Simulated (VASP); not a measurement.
## OsI3: single point with PBE+U

OsI3:

```
Os I
1.0
     5.60990    0.00000    0.00000
     0.00000    5.60990    0.00000
     0.00000    0.00000    5.60990
Os I
1 3
Direct
  0.00000 0.00000 0.00000
  0.50000 0.00000 0.00000
  0.00000 0.00000 0.50000
  0.00000 0.50000 0.00000
```

| Property | Result |
| --- | --- |
| Program | VASP 6.6.1 |
| Task | single point |
| Functional | PBE |
| Potentials or basis | VASP PAW PBE potentials, release 64 (Os, I) |
| Cutoff | 520 eV |
| k mesh | 6 × 6 × 6 |
| Occupations | gaussian, width 0.05 eV |
| Spin | collinear spin |
| Starting moments | [2.32, 0.15, 0.15, 0.15] μB |
| Hubbard terms | Os d U = 2.0 eV |
| Dipole correction | no |
| Further INCAR settings | ALGO = Normal; EDIFF = 1e-07; NBANDS = 26 |

- Pressure: -0.6 GPa
- Net moment: 3.13 μB per cell
- Site moments: Os +2.63; I +0.13 μB
- Valence electrons inside the program's atomic spheres: Os 6.83; I 4.26

Levels at points of the mesh, in eV from the Fermi level:
Spin up:
| k point | band 14 | band 15 | band 16 | band 17 | band 18 | band 19 |
| --- | --- | --- | --- | --- | --- | --- |
| (0.00, 0.00, 0.00) | -1.45 | -1.07 | -1.07 | -1.07 | -0.16 | 4.31 |
| (0.50, 0.00, 0.00) | -1.21 | -1.21 | -0.91 | -0.91 | 4.46 | 5.65 |
| (0.50, 0.50, 0.00) | -0.89 | -0.89 | -0.48 | 2.72 | 5.50 | 5.50 |
| (0.50, 0.50, 0.50) | -0.47 | -0.47 | 2.74 | 2.74 | 4.49 | 4.65 |
Spin down:
| k point | band 11 | band 12 | band 13 | band 14 | band 15 | band 16 |
| --- | --- | --- | --- | --- | --- | --- |
| (0.00, 0.00, 0.00) | -0.93 | -0.93 | -0.62 | -0.62 | -0.62 | -0.43 |
| (0.50, 0.00, 0.00) | -1.05 | -1.05 | -0.61 | -0.42 | 0.07 | 0.76 |
| (0.50, 0.50, 0.00) | -1.80 | -0.28 | -0.24 | 0.77 | 0.77 | 0.87 |
| (0.50, 0.50, 0.50) | -0.27 | -0.27 | 0.88 | 0.88 | 0.88 | 3.77 |

Eigenvalues of the final occupation matrices:
```
    site  spin  trace               eigenvalues
site 1 d     1   4.31  0.75 0.75 0.94 0.94 0.94
site 1 d     2   1.75  0.28 0.28 0.28 0.46 0.46
```

Wall time 3 min on 1 thread of Intel(R) Xeon(R) 6975P-C (Granite Rapids) (shared host), peak memory 0.39 GiB.

Caveat: spin-orbit coupling is left out, which moves the levels of the heavy elements.
